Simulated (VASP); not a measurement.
# Ni2PdO3 (Immm) in VASP: single point with r2SCAN

Aim: the single point of Ni2PdO3 with r2SCAN.

All numbers are computed with VASP 6.6.1; they aren't measurements. Logs are shortened: lines on timing, memory, paths and dates and some standing lists are left out, and cuts for length are marked.

## Step 1: The cell of the first run

The structure is orthorhombic, space group Immm (No. 71). Conventional cell: a = 3.101 Å, b = 3.299 Å, c = 10.781 Å, α = 90.00°, β = 90.00°, γ = 90.00°. Within 2.9 Å of Ni (site symmetry mm2) lie 7 O at 2.18 to 2.26 Å and 4 Pd at 2.76 Å. Pd (site symmetry mmm) has 4 O at 1.64 to 1.65 Å within 2.2 Å. O (site symmetry mmm) has 2 Pd at 1.65 Å and 4 Ni at 2.21 Å and 4 O at 2.32 Å within 2.4 Å. O (site symmetry mm2) has 1 Pd at 1.64 Å and 5 Ni at 2.18 to 2.26 Å and 2 O at 2.32 Å within 2.4 Å.

## Step 2: Single point, r2SCAN

The input, POSCAR:

```
Ni2PdO3
1.0
    0.0000000000      0.0000000000      3.1014330000
    0.0000000000     -3.2985360000      0.0000000000
    5.3904390000      1.6492680000     -1.5507160000
Ni Pd O
2 1 3
Direct
    0.3539000000      0.3539000000      0.7078000000
    0.6461000000      0.6461000000      0.2922000000
    0.0000000000      0.0000000000      0.0000000000
    0.0000000000      0.5000000000      0.0000000000
    0.1519000000      0.1519000000      0.3038000000
    0.8481000000      0.8481000000      0.6962000000
```

The input, INCAR.step1:

```
SYSTEM = Ni2PdO3
PREC = Accurate
ENCUT = 660
ISMEAR = 0
SIGMA = 0.0269
LREAL = .False.
LASPH = .True.
NELM = 120
NBANDS = 33
GGA = PE
ALGO = Normal
EDIFF = 1E-5
LWAVE = .True.
LCHARG = .False.
GGA_COMPAT = .False.
```

The input, INCAR.step2:

```
SYSTEM = Ni2PdO3
PREC = Accurate
ENCUT = 660
EDIFF = 1E-6
ISMEAR = 0
SIGMA = 0.0269
LREAL = .False.
LASPH = .True.
NELM = 120
ALGO = Normal
ISIF = 2
LWAVE = .False.
LCHARG = .True.
METAGGA = R2SCAN
LMIXTAU = .True.
LELF = .True.
LVHAR = .True.
NBANDS = 33
ISTART = 1
GGA_COMPAT = .False.
```

The input, KPOINTS:

```
regular mesh
0
Gamma
  8 8 8
  0 0 0
```

Potentials or basis: VASP PAW PBE potentials, release 64 (Ni, Pd, O).

Started as:

```
$ cat potpaw_PBE.64/Ni/POTCAR potpaw_PBE.64/Pd/POTCAR potpaw_PBE.64/O/POTCAR > POTCAR
$ cp INCAR.step1 INCAR
$ mpirun -np 1 vasp_std > vasp.out
$ cp INCAR.step2 INCAR
$ mpirun -np 1 vasp_std > vasp.out
```

OUTCAR:

```text
SYSTEM = Ni2PdO3
   PREC = Accurate
   ENCUT = 660
   EDIFF = 1E-6
   ISMEAR = 0
   LREAL = .False.
   LASPH = .True.
   NELM = 120
   ISIF = 2
   METAGGA = R2SCAN
   ISTART = 1

 ion  position               nearest neighbor table
   1  0.354  0.354  0.708-   5 2.18   4 2.21   4 2.21   6 2.26   6 2.26   6 2.26   6 2.26   3 2.76
                             3 2.76   3 2.76   3 2.76
   2  0.646  0.646  0.292-   6 2.18   4 2.21   4 2.21   5 2.26   5 2.26   5 2.26   5 2.26   3 2.76
                             3 2.76   3 2.76   3 2.76
   3  0.000  0.000  0.000-   5 1.64   6 1.64   4 1.65   4 1.65   1 2.76   2 2.76   2 2.76   1 2.76
                             2 2.76   1 2.76   1 2.76   2 2.76
   4  0.000  0.500  0.000-   3 1.65   3 1.65   1 2.21   2 2.21   2 2.21   1 2.21
   5  0.152  0.152  0.304-   3 1.64   1 2.18   2 2.26   2 2.26   2 2.26   2 2.26
   6  0.848  0.848  0.696-   3 1.64   2 2.18   1 2.26   1 2.26   1 2.26   1 2.26

  LATTYP: Found a body centered orthorhombic cell.
 ALAT       =     3.1014330000
 B/A-ratio  =     1.0635522354
 C/A-ratio  =     3.4760957274

  Lattice vectors:

 A1 = (  -5.3904390000,  -1.6492680000,   1.5507160000)
 A2 = (  -5.3904390000,   1.6492680000,  -1.5507170000)
 A3 = (   5.3904390000,  -1.6492680000,  -1.5507160000)

Analysis of symmetry for initial positions (statically):
=====================================================================
 Subroutine PRICEL returns:
 Original cell was already a primitive cell.

 Routine SETGRP: Setting up the symmetry group for a
 body centered orthorhombic supercell.

 Subroutine GETGRP returns: Found  8 space group operations
 (whereof  8 operations were pure point group operations)
 out of a pool of  8 trial point group operations.

The static configuration has the point symmetry D_2h.

Analysis of symmetry for dynamics (positions and initial velocities):
=====================================================================
 Subroutine PRICEL returns:
 Original cell was already a primitive cell.

 Routine SETGRP: Setting up the symmetry group for a
 body centered orthorhombic supercell.

 Subroutine GETGRP returns: Found  8 space group operations
 (whereof  8 operations were pure point group operations)
 out of a pool of  8 trial point group operations.

The dynamic configuration has the point symmetry D_2h.

 Subroutine INISYM returns: Found  8 space group operations
 (whereof  8 operations are pure point group operations),
 and found     1 'primitive' translations

[... 107 lines left out ...]
   NFREE  =      0    steps in history (QN), initial steepest desc. (CG)
   ISIF   =      2    stress and relaxation
   ISYM   =      2    0-nonsym 1-usesym 2-fastsym
   POTIM  = 0.5000    time-step for ionic-motion
   TEBEG  =    0.0;   TEEND  =   0.0 temperature during run
   PSTRESS=    0.0 pullay stress
   NELECT =      48.0000    total number of electrons
   NUPDOWN=      -1.0000    fix difference up-down
   EMIN   =  10.00;   EMAX   =-10.00  energy-range for DOS
   EFERMI =   0.00;   METHOD = LEGACY
   ISMEAR =     0;   SIGMA  =   0.03  broadening in eV -4-tet -1-fermi 0-gaus
   EFERMI_NEDOS =   21; number of points for ismear=-14 and -15
   IALGO  =     38    algorithm
   IMIX   =      4    mixing-type and parameters
     AMIX     =   0.40;   BMIX     =  1.00
     AMIX_MAG =   1.60;   BMIX_MAG =  1.00
  volume/ion in A,a.u.               =       9.19        62.02
  Fermi-wavevector in a.u.,A,eV,Ry     =   1.563097  2.953825 33.242746  2.443273
  Thomas-Fermi vector in A             =   2.665919
   LORBIT       =      0    0 simple, 1 ext, 2 COOP (PROOUT), +10 PAW based schemes
   METAGGA = R2SCAN    functional components
   LHFCALC =     F    Hartree Fock is set to
   AEXX    =    0.0000 exact exchange contribution
   IVDW    =     0    specifies the selected vdW correction
   LEPSILON=     F    determine dielectric tensor
   LRPA    =     F    only Hartree local field effects (RPA)
 non-spin polarized calculation
 Gauss-broadening in eV      SIGMA  =   0.03
  energy-cutoff  :      660.00
  volume of cell :       55.15
 maximum number of plane-waves:      2150
 NGX is ok and might be reduce to    28

 number of electron      48.0000010 magnetization

 Free energy of the ion-electron system (eV)
  ---------------------------------------------------
  ext. energy  EPLUGINS =         0.00000000
  ---------------------------------------------------
  free energy    TOTEN  =       -57.65911524 eV

  energy without entropy =      -57.65543820  energy(sigma->0) =      -57.65727672

 E-fermi :   9.2600     XC(G=0): -13.6573

 val. band max:        9.2581701879   @ k =   0.2500   0.5000   0.0000
 cond. band min:       9.2605036404   @ k =   0.2500   0.0000   0.1250
 fundamental gap:      0.0023334525
 Fermi energy:         9.2599790567

 k-point     1 :       0.0000    0.0000    0.0000
  band No.  band energies     occupation
      1     -15.2299      2.00000
      2     -13.1789      2.00000
      3     -11.3738      2.00000
      4      -0.5161      2.00000
      5       0.7170      2.00000
      6       1.5144      2.00000
[... 853 lines left out ...]
     32      19.3051      0.00000
     33      20.1856      0.00000

 [... further k-points ...]

------------------------ aborting loop because EDIFF is reached ----------------------------------------

  FORCE on cell =-STRESS in cart. coord.  units (eV):
  Direction    XX          YY          ZZ          XY          YZ          ZX
  --------------------------------------------------------------------------------------
  -------------------------------------------------------------------------------------
  Total       50.7590134     43.2879058      2.3525634      0.0000000      0.0000000      0.0000047
  in kB     1474.7417884   1257.6777859     68.3508878      0.0000000      0.0000000      0.0001368
  external PRESSURE =     933.5901540 kB  Pullay stress =       0.0000000 kB

 VOLUME and BASIS-vectors are now :
 -----------------------------------------------------------------------------
  energy-cutoff  :      660.00
  volume of cell :       55.15
      direct lattice vectors                 reciprocal lattice vectors
     0.000000000  0.000000000  3.101433000     0.092756794  0.000000000  0.322431599
     0.000000000 -3.298536000  0.000000000     0.092756824 -0.303164798  0.000000000
     5.390439000  1.649268000 -1.550716000     0.185513647  0.000000000  0.000000000

 POSITION                                       TOTAL-FORCE (eV/Angst)
 -----------------------------------------------------------------------------------
      3.81535     -0.00000      0.00000        -2.506792     -0.000000     -0.000000
      1.57509     -1.64927      1.55072         2.506792      0.000000      0.000000
      0.00000      0.00000      0.00000         0.000000     -0.000000      0.000000
      0.00000     -1.64927      0.00000         0.000000      0.000000      0.000000
      1.63762      0.00000      0.00000        14.973574     -0.000000      0.000001
      3.75282     -1.64927      1.55072       -14.973574      0.000000     -0.000001
 -----------------------------------------------------------------------------------
    total drift:                               -0.000000      0.000000     -0.000000

  FREE ENERGIE OF THE ION-ELECTRON SYSTEM (eV)
  ---------------------------------------------------
  free  energy   TOTEN  =       -57.6591152394 eV

  energy  without entropy=      -57.6554381976  energy(sigma->0) =      -57.65727672
```

Run time: 16 min. Hardware: 1 thread of Oxide Virtual Turin-like, shared host; peak memory 0.33 GiB.

Results:

| Item | Value |
| --- | --- |
| Free energy | -57.6591 eV |
| Pressure | 93.4 GPa |
| Largest force | 14.974 eV/Å |
| Band gap on the k mesh | zero (bands 24 and 25 overlap by 0.99 eV) |

Forces in eV/Å, atoms in the order of the input:
```
Ni   -2.507   0.000   0.000
Ni    2.507   0.000   0.000
Pd    0.000   0.000   0.000
O     0.000   0.000   0.000
O    14.974   0.000   0.000
O   -14.974   0.000   0.000
```

Stress tensor (GPa, compression positive):
```
147.47   0.00   0.00
  0.00 125.77   0.00
  0.00   0.00   6.84
```

Levels at points of the mesh, in eV from the Fermi level:
```csv
k point,band 21,band 22,band 23,band 24,band 25,band 26,band 27,band 28
"(0.00, 0.00, 0.00)",-1.04,-1.01,-0.46,-0.43,-0.28,-0.16,1.94,3.29
"(0.50, 0.00, 0.00)",-0.63,-0.53,-0.06,0.18,0.45,0.82,3.69,4.62
"(0.00, 0.50, 0.00)",-0.58,-0.23,0.20,0.31,0.50,0.85,4.72,5.86
"(0.50, 0.50, 0.00)",-0.75,-0.44,-0.43,-0.33,0.06,0.27,4.74,4.94
"(0.00, 0.00, 0.50)",-0.88,-0.87,-0.85,-0.85,-0.49,-0.47,2.65,3.68
```

Caveat: the stress differs along the axes, from 7 to 147 GPa; the PAW data sets were made with another functional, which shifts forces and pressure a little; the run has no spin polarisation; semilocal functionals often make such compounds metallic where correlation or magnetic order opens a gap, which also shifts bond lengths.
